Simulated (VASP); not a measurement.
Input of a VASP 6.6.1 run:

Contents of INCAR:

```
SYSTEM = Zn4O
ALGO = Normal
EDIFF = 1E-6
ENCUT = 600
GGA = PE
GGA_COMPAT = .FALSE.
ISIF = 2
ISMEAR = 0
ISPIN = 2
LASPH = .TRUE.
LCHARG = .FALSE.
LORBIT = 11
LREAL = .FALSE.
LWAVE = .FALSE.
MAGMOM = 0 0 0 0 1
NBANDS = 39
NELM = 200
PREC = Accurate
SIGMA = 0.1
```

File KPOINTS:

```
k-points
0
G
  4 4 6
  0 0 0
```

File POSCAR:

```
Zn4O
1.0
    2.9673811407     -3.9487414988      0.0000000000
    2.9673811407      3.9487414988      0.0000000000
   -0.0817400604      0.0000000000      2.9812184562
Zn O
4 1
Direct
    0.7286885960      0.2713114040      0.0000000000
    0.2761989282      0.2761989282      0.5004525392
    0.7238010718      0.7238010718      0.4995474608
    0.2713114040      0.7286885960      0.0000000000
    0.0000000000      0.0000000000      0.0000000000
```

Potentials or basis: VASP PAW PBE potentials, release 64 (Zn, O).

Run with:

```sh
$ cat potpaw_PBE.64/Zn/POTCAR potpaw_PBE.64/O/POTCAR > POTCAR
$ mpirun -np 1 vasp_std > vasp.out
```

(1) What does it give for the pressure?

(2) Estimate the largest force.

Answers

(1) 0.0 GPa.

(2) 0.233 eV/Å.

The PBE single point behind this (5 atoms in its input) took 3 min on one MPI rank of virtual AMD Turin. The host was shared, so the time is rough.
